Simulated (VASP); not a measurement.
**CaF2: single point with PBE**

Crystal: CaF2.

```
Ca F
1.0
     0.00000    2.73160    2.73160
     2.73160    0.00000    2.73160
     2.73160    2.73160    0.00000
Ca F
1 2
Direct
  0.00000 0.00000 0.00000
  0.25000 0.25000 0.25000
  0.75000 0.75000 0.75000
```

| Quantity | Value |
| --- | --- |
| Program | VASP 6.6.1 |
| Task | single point |
| Functional | PBE |
| Potentials or basis | VASP PAW PBE potentials, release 64 (Ca_sv, F) |
| Cutoff | 600 eV |
| k mesh | 6 × 6 × 6 |
| Occupations | gaussian, width 0.1 eV |
| Spin | no spin polarisation |
| Dipole correction | no |
| Further INCAR settings | ALGO = Normal; EDIFF = 1e-06; NBANDS = 19 |

The pressure is 2.4 GPa and the band gap on the k mesh is 7.28 eV (least direct gap 7.53 eV).

Levels at points of the mesh, in eV from the valence-band top:
```tsv
k point	band 8	band 9	band 10	band 11	band 12	band 13	band 14	band 15	band 16	band 17
(0.00, 0.00, 0.00)	-2.11	-2.11	-0.26	-0.26	-0.26	7.28	9.17	9.17	11.22	11.22
(0.50, 0.00, 0.00)	-1.51	-1.29	-1.24	-0.83	-0.83	9.38	9.38	9.74	10.73	10.95
(0.50, 0.50, 0.00)	-1.64	-1.64	-0.36	-0.36	0.00	8.12	9.51	10.08	10.86	10.86
```

It took 25 s on 1 thread of Intel Xeon 8259CL, with other jobs on the host, peak memory 0.18 GiB.

A k mesh can miss the band edges.
